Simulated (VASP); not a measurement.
# BeSiSb2 (P-4m2) in VASP: a series of runs, part 2 of 2

VASP 6.6.1. Earlier steps stand in the parts before.

## 4. Single point, r2SCAN (23.81 Å³/atom)

This run uses another cell than the first one, of 23.81 Å³/atom.

POSCAR

```
BeSiSb2
1.0
    4.0802128785      0.0000000000      0.0000000000
    0.0000000000      4.0802128785      0.0000000000
    0.0000000000      0.0000000000      5.7208326997
Be Sb Si
1 2 1
Direct
    0.0000000000      0.0000000000      0.0000000000
    0.0000000000      0.5000000000      0.2262088293
    0.5000000000      0.0000000000      0.7737911707
    0.5000000000      0.5000000000      0.5000000000
```

INCAR.step1

```
  PREC = Accurate
  ENCUT = 520
  ISMEAR = -1
  SIGMA = 0.02
  LREAL = F
  LASPH = T
  NELM = 100
  NBANDS = 16
  GGA = PE
  ALGO = Normal
  EDIFF = 1E-4
  LWAVE = T
  LCHARG = F
```

INCAR.step2

```
  PREC = Accurate
  ENCUT = 520
  EDIFF = 1E-7
  ISMEAR = -1
  SIGMA = 0.02
  LREAL = F
  LASPH = T
  NELM = 100
  ALGO = Normal
  ISIF = 2
  LWAVE = F
  LCHARG = T
  METAGGA = R2SCAN
  LMIXTAU = T
  LELF = T
  LVHAR = T
  NBANDS = 16
  ISTART = 1
```

KPOINTS

```
regular mesh
0
Gamma
  6 6 4
```

Started as:

```console
$ cat potpaw_PBE.64/Be/POTCAR potpaw_PBE.64/Sb/POTCAR potpaw_PBE.64/Si/POTCAR > POTCAR
$ cp INCAR.step1 INCAR
$ mpirun -np 1 vasp_std > vasp.out
$ cp INCAR.step2 INCAR
$ mpirun -np 1 vasp_std > vasp.out
```

It took 2.2 min on 1 thread of Intel Xeon 8481C, shared host; peak memory 0.23 GiB.

It converged, with:

```yaml
Free_energy: -64.2856 eV
Pressure: 2.4 GPa
Largest_force: 0.104 eV/Å
Band_gap_on_the_k_mesh: 0.03 eV (least direct gap 0.60 eV)
```

Forces in eV/Å, atoms in the order of the input:
```
Be   0.000  0.000  0.000
Sb   0.000  0.000 -0.104
Sb   0.000  0.000  0.104
Si   0.000  0.000  0.000
```

Stress tensor (GPa, compression positive):
```
2.38 0.00 0.00
0.00 2.38 0.00
0.00 0.00 2.57
```

Levels at points of the mesh, in eV from the valence-band top:
| k point | band 5 | band 6 | band 7 | band 8 | band 9 | band 10 | band 11 | band 12 |
| --- | --- | --- | --- | --- | --- | --- | --- | --- |
| (0.00, 0.00, 0.00) | -3.29 | -0.22 | 0.00 | 0.00 | 0.60 | 1.13 | 2.51 | 2.51 |
| (0.50, 0.00, 0.00) | -4.26 | -3.56 | -2.17 | -1.03 | 1.73 | 3.65 | 3.89 | 4.76 |
| (0.50, 0.50, 0.00) | -3.92 | -3.18 | -3.18 | -2.22 | 0.03 | 1.06 | 1.06 | 2.49 |
| (0.00, 0.00, 0.50) | -2.56 | -2.56 | -1.77 | -1.77 | 1.00 | 1.33 | 3.53 | 4.10 |
| (0.50, 0.00, 0.50) | -2.07 | -1.84 | -0.95 | -0.93 | 0.42 | 2.83 | 2.99 | 3.39 |
| (0.50, 0.50, 0.50) | -4.83 | -3.90 | -3.90 | -3.33 | 3.70 | 4.02 | 4.02 | 4.10 |

Caveat: semilocal functionals underestimate gaps, and a narrow one can read as zero; the PAW data sets were made with another functional, which shifts forces and pressure a little; spin-orbit coupling is left out, which moves the levels of the heavy elements. A k mesh can miss the band edges.

## 5. Single point, r2SCAN

This run uses another cell than the first one, of 24.55 Å³/atom.

POSCAR

```
BeSiSb2
1.0
    4.1218505796      0.0000000000      0.0000000000
    0.0000000000      4.1218505796      0.0000000000
    0.0000000000      0.0000000000      5.7792125757
Be Sb Si
1 2 1
Direct
    0.0000000000      0.0000000000      0.0000000000
    0.0000000000      0.5000000000      0.2262088293
    0.5000000000      0.0000000000      0.7737911707
    0.5000000000      0.5000000000      0.5000000000
```

INCAR.step1

```
SYSTEM = BeSiSb2
PREC = Accurate ; ENCUT = 520
ISMEAR = -1 ; SIGMA = 0.02
LREAL = .False. ; LASPH = .True.
NELM = 100 ; NBANDS = 16
GGA = PE ; ALGO = Normal
EDIFF = 1E-4 ; LWAVE = .True.
LCHARG = .False.
```

INCAR.step2

```
SYSTEM = BeSiSb2
PREC = Accurate ; ENCUT = 520
EDIFF = 1E-6 ; ISMEAR = -1
SIGMA = 0.02 ; LREAL = .False.
LASPH = .True. ; NELM = 100
ALGO = Normal ; ISIF = 2
LWAVE = .False. ; LCHARG = .False.
METAGGA = R2SCAN ; LMIXTAU = .True.
NBANDS = 16 ; ISTART = 1
```

KPOINTS

```
Automatic mesh
0
Gamma
  6 6 4
  0 0 0
```

Potentials or basis: VASP PAW PBE potentials, release 64 (Be, Sb, Si).

Started as:

```console
$ cat potpaw_PBE.64/Be/POTCAR potpaw_PBE.64/Sb/POTCAR potpaw_PBE.64/Si/POTCAR > POTCAR
$ cp INCAR.step1 INCAR
$ mpirun -np 1 vasp_std > vasp.out
$ cp INCAR.step2 INCAR
$ mpirun -np 1 vasp_std > vasp.out
```

OUTCAR:

```text
SYSTEM = BeSiSb2
   PREC = Accurate
   ENCUT = 520
   EDIFF = 1E-6
   ISMEAR = -1
   LREAL = .False.
   LASPH = .True.
   NELM = 100
   ISIF = 2
   METAGGA = R2SCAN
   ISTART = 1

 ion  position               nearest neighbor table
   1  0.000  0.000  0.000-   2 2.44   3 2.44   2 2.44   3 2.44
   2  0.000  0.500  0.226-   1 2.44   1 2.44   4 2.60   4 2.60
   3  0.500  0.000  0.774-   1 2.44   1 2.44   4 2.60   4 2.60
   4  0.500  0.500  0.500-   2 2.60   3 2.60   3 2.60   2 2.60

  LATTYP: Found a simple tetragonal cell.
 ALAT       =     4.1218505796
 C/A-ratio  =     1.4020917217

  Lattice vectors:

 A1 = (   4.1218505796,   0.0000000000,   0.0000000000)
 A2 = (   0.0000000000,   4.1218505796,   0.0000000000)
 A3 = (   0.0000000000,   0.0000000000,   5.7792125757)

Analysis of symmetry for initial positions (statically):
=====================================================================
 Subroutine PRICEL returns:
 Original cell was already a primitive cell.

 Routine SETGRP: Setting up the symmetry group for a
 simple tetragonal supercell.

[... 171 lines left out ...]

 val. band max:        5.6212994658   @ k =   0.0000   0.0000   0.0000
 cond. band min:       5.6899173491   @ k =   0.5000   0.5000   0.0000
 fundamental gap:      0.0686178833
 Fermi energy:         5.6638358010

 k-point     1 :       0.0000    0.0000    0.0000
  band No.  band energies     occupation
      1      -6.8807      2.00000
      2      -3.8935      2.00000
      3      -1.4174      2.00000
      4       2.4403      2.00000
      5       2.4403      2.00000
      6       5.3795      2.00000
[... 433 lines left out ...]
      3      -2.1417      2.00000
      4      -0.1726      2.00000
      5       3.6103      2.00000
      6       3.8293      2.00000
[... 8 lines left out ...]
     15      12.5539      0.00000
     16      13.1243      0.00000

 [... further k-points ...]

------------------------ aborting loop because EDIFF is reached ----------------------------------------

  FORCE on cell =-STRESS in cart. coord.  units (eV):
  Direction    XX          YY          ZZ          XY          YZ          ZX
  --------------------------------------------------------------------------------------
  -------------------------------------------------------------------------------------
  Total        0.1781174      0.1781174      0.2102250      0.0000000      0.0000000      0.0000000
  in kB        2.9064561      2.9064561      3.4303772      0.0000000      0.0000000      0.0000000
  external PRESSURE =       3.0810965 kB  Pullay stress =       0.0000000 kB

 VOLUME and BASIS-vectors are now :
 -----------------------------------------------------------------------------
  energy-cutoff  :      520.00
  volume of cell :       98.19
      direct lattice vectors                 reciprocal lattice vectors
     4.121850580  0.000000000  0.000000000     0.242609474  0.000000000  0.000000000
     0.000000000  4.121850580  0.000000000     0.000000000  0.242609474  0.000000000
     0.000000000  0.000000000  5.779212576     0.000000000  0.000000000  0.173033953

 POSITION                                       TOTAL-FORCE (eV/Angst)
 -----------------------------------------------------------------------------------
      0.00000      0.00000      0.00000         0.000000     -0.000000      0.000000
      0.00000      2.06093      1.30731         0.000000     -0.000000     -0.027244
      2.06093      0.00000      4.47190         0.000000     -0.000000      0.027244
      2.06093      2.06093      2.88961         0.000000      0.000000      0.000000
 -----------------------------------------------------------------------------------
    total drift:                               -0.000000      0.000000     -0.000000

  FREE ENERGIE OF THE ION-ELECTRON SYSTEM (eV)
  ---------------------------------------------------
  free  energy   TOTEN  =       -64.3103367087 eV

  energy  without entropy=      -64.3100029868  energy(sigma->0) =      -64.31016985
```

Run time: 90 s. Hardware: 1 thread of Intel Xeon 8481C, shared host; peak memory 0.25 GiB.

Results:

- Free energy: -64.3103 eV
- Pressure: 0.3 GPa
- Largest force: 0.027 eV/Å
- Band gap on the k mesh: 0.07 eV (least direct gap 0.56 eV)

Forces on the atoms (eV/Å):
```
Be   0.000  0.000  0.000
Sb   0.000  0.000 -0.027
Sb   0.000  0.000  0.027
Si   0.000  0.000  0.000
```

Caveat: semilocal functionals underestimate gaps, and a narrow one can read as zero; the PAW data sets were made with another functional, which shifts forces and pressure a little; spin-orbit coupling is left out, which moves the levels of the heavy elements. A k mesh can miss the band edges.

## 6. Single point, r2SCAN (25.28 Å³/atom)

This run uses another cell than the first one, of 25.28 Å³/atom.

POSCAR

```
BeSiSb2
1.0
    4.1626636356      0.0000000000      0.0000000000
    0.0000000000      4.1626636356      0.0000000000
    0.0000000000      0.0000000000      5.8364362237
Be Sb Si
1 2 1
Direct
    0.0000000000      0.0000000000      0.0000000000
    0.0000000000      0.5000000000      0.2262088293
    0.5000000000      0.0000000000      0.7737911707
    0.5000000000      0.5000000000      0.5000000000
```

INCAR.step1

```
SYSTEM = BeSiSb2
PREC = Accurate ; ENCUT = 520
ISMEAR = -1 ; SIGMA = 0.02
LREAL = .FALSE. ; LASPH = .TRUE.
NELM = 60 ; NBANDS = 16
GGA = PE ; ALGO = Normal
EDIFF = 1E-4 ; LWAVE = .TRUE.
LCHARG = .FALSE.
```

INCAR.step2

```
SYSTEM = BeSiSb2
PREC = Accurate ; ENCUT = 520
EDIFF = 1E-7 ; ISMEAR = -1
SIGMA = 0.02 ; LREAL = .FALSE.
LASPH = .TRUE. ; NELM = 60
ALGO = Normal ; ISIF = 2
LWAVE = .FALSE. ; LCHARG = .FALSE.
METAGGA = R2SCAN ; LMIXTAU = .TRUE.
NBANDS = 16 ; ISTART = 1
```

KPOINTS

```
regular mesh
0
G
  6 6 4
  0 0 0
```

Potentials or basis: VASP PAW PBE potentials, release 64 (Be, Sb, Si).

Started as:

```console
$ cat potpaw_PBE.64/Be/POTCAR potpaw_PBE.64/Sb/POTCAR potpaw_PBE.64/Si/POTCAR > POTCAR
$ cp INCAR.step1 INCAR
$ mpirun -np 1 vasp_std > vasp.out
$ cp INCAR.step2 INCAR
$ mpirun -np 1 vasp_std > vasp.out
```

Wall time 1.7 min (1 thread of Intel Xeon 8481C, shared host); peak memory 0.25 GiB.

Results (log left out):

```
Free energy            : -64.2988 eV
Pressure               : -1.5 GPa
Largest force          : 0.036 eV/Å
Band gap on the k mesh : 0.10 eV (least direct gap 0.52 eV)
```

Forces in eV/Å, atoms in the order of the input:
```
Be   0.000  0.000  0.000
Sb   0.000  0.000  0.036
Sb   0.000  0.000 -0.036
Si   0.000  0.000  0.000
```

Levels at points of the mesh, in eV from the valence-band top:
```
           k point  band 6  band 7  band 8  band 9  band 10  band 11
(0.00, 0.00, 0.00)   -0.26    0.00    0.00    0.52     1.25     2.51
(0.50, 0.00, 0.00)   -3.33   -2.04   -0.95    1.67     3.61     3.79
(0.50, 0.50, 0.00)   -2.97   -2.97   -2.05    0.10     1.17     1.17
(0.00, 0.00, 0.50)   -2.40   -1.63   -1.63    1.05     1.35     3.53
(0.50, 0.00, 0.50)   -1.75   -0.89   -0.86    0.25     2.67     2.98
(0.50, 0.50, 0.50)   -3.62   -3.62   -3.06    3.48     3.94     3.94
```

Caveat: semilocal functionals underestimate gaps, and a narrow one can read as zero; the PAW data sets were made with another functional, which shifts forces and pressure a little; spin-orbit coupling is left out, which moves the levels of the heavy elements. A k mesh can miss the band edges.

## 7. Single point, r2SCAN (26.02 Å³/atom)

This run uses another cell than the first one, of 26.02 Å³/atom.

POSCAR

```
BeSiSb2
1.0
    4.2026917030      0.0000000000      0.0000000000
    0.0000000000      4.2026917030      0.0000000000
    0.0000000000      0.0000000000      5.8925592457
Be Sb Si
1 2 1
Direct
    0.0000000000      0.0000000000      0.0000000000
    0.0000000000      0.5000000000      0.2262088293
    0.5000000000      0.0000000000      0.7737911707
    0.5000000000      0.5000000000      0.5000000000
```

INCAR.step1

```
SYSTEM = BeSiSb2
PREC = Accurate ; ENCUT = 520
ISMEAR = -1 ; SIGMA = 0.02
LREAL = .False. ; LASPH = .True.
NELM = 80 ; NBANDS = 16
GGA = PE ; ALGO = Normal
EDIFF = 1E-4 ; LWAVE = .True.
LCHARG = .False.
```

INCAR.step2

```
SYSTEM = BeSiSb2
PREC = Accurate ; ENCUT = 520
EDIFF = 1E-7 ; ISMEAR = -1
SIGMA = 0.02 ; LREAL = .False.
LASPH = .True. ; NELM = 80
ALGO = Normal ; ISIF = 2
LWAVE = .False. ; LCHARG = .False.
METAGGA = R2SCAN ; LMIXTAU = .True.
NBANDS = 16 ; ISTART = 1
```

KPOINTS

```
Automatic mesh
0
Gamma
  6 6 4
  0 0 0
```

Started as:

```console
$ cat potpaw_PBE.64/Be/POTCAR potpaw_PBE.64/Sb/POTCAR potpaw_PBE.64/Si/POTCAR > POTCAR
$ cp INCAR.step1 INCAR
$ mpirun -np 1 vasp_std > vasp.out
$ cp INCAR.step2 INCAR
$ mpirun -np 1 vasp_std > vasp.out
```

It took 1.8 min on 1 thread of Intel Xeon 8481C, shared host; peak memory 0.25 GiB.

It converged, with:

```yaml
Free_energy: -64.2562 eV
Pressure: -3.1 GPa
Largest_force: 0.089 eV/Å
Band_gap_on_the_k_mesh: 0.13 eV (least direct gap 0.47 eV)
```

Forces on the atoms (eV/Å):
```
Be   0.000  0.000  0.000
Sb   0.000  0.000  0.089
Sb   0.000  0.000 -0.089
Si   0.000  0.000  0.000
```

Stress tensor (GPa, compression positive):
```
-3.03  0.00  0.00
 0.00 -3.03  0.00
 0.00  0.00 -3.17
```

Levels at points of the mesh, in eV from the valence-band top:
```
           k point  band 5  band 6  band 7  band 8  band 9  band 10  band 11  band 12
(0.00, 0.00, 0.00)   -2.98   -0.27    0.00    0.00    0.47     1.30     2.51     2.51
(0.50, 0.00, 0.00)   -3.86   -3.22   -1.98   -0.91    1.64     3.59     3.74     4.42
(0.50, 0.50, 0.00)   -3.56   -2.88   -2.88   -1.97    0.13     1.21     1.21     2.62
(0.00, 0.00, 0.50)   -2.32   -2.32   -1.56   -1.56    1.08     1.36     3.53     4.04
(0.50, 0.00, 0.50)   -1.89   -1.71   -0.87   -0.83    0.17     2.60     2.96     3.41
(0.50, 0.50, 0.50)   -4.44   -3.50   -3.50   -2.93    3.38     3.89     3.89     4.04
```

Caveat: the cell stands under tension; semilocal functionals underestimate gaps, and a narrow one can read as zero; the PAW data sets were made with another functional, which shifts forces and pressure a little; spin-orbit coupling is left out, which moves the levels of the heavy elements. A k mesh can miss the band edges.

## 8. Summary

| level | cell | gap on the mesh (eV) | pressure (GPa) | largest force (eV/Å) |
| --- | --- | --- | --- | --- |
| PBE | a = 4.225, b = 4.225, c = 5.915 Å, 4 atoms, atomic positions A | none | -2.8 | 0.08 |
| r2SCAN | a = 4.038, b = 4.038, c = 5.661 Å, 4 atoms, atomic positions B | none | 4.9 | 0.19 |
| r2SCAN | a = 4.080, b = 4.080, c = 5.721 Å, 4 atoms, atomic positions B | 0.03 | 2.4 | 0.10 |
| r2SCAN | a = 4.122, b = 4.122, c = 5.779 Å, 4 atoms, atomic positions B | 0.07 | 0.3 | 0.03 |
| r2SCAN | a = 4.163, b = 4.163, c = 5.836 Å, 4 atoms, atomic positions B | 0.10 | -1.5 | 0.04 |
| r2SCAN | a = 4.203, b = 4.203, c = 5.893 Å, 4 atoms, atomic positions B | 0.13 | -3.1 | 0.09 |

Alike in all rows: task single point; potentials or basis VASP PAW PBE potentials, release 64 (Be, Sb, Si); no spin polarisation; k mesh 6 × 6 × 4; cutoff (eV) 520; smearing fermi-dirac 0.02 eV.

Caveats: semilocal functionals underestimate gaps, and a narrow one can read as zero; spin-orbit coupling is left out, which moves the levels of the heavy elements; the PAW data sets were made with another functional, which shifts forces and pressure a little (at least some runs); the cell stands under pressure (at least some runs); the cell stands under tension (at least some runs).

Absolute energies hang on the potentials; compare differences alone.

The gap in the log of VASP goes by the Fermi energy; the results here count the filled bands.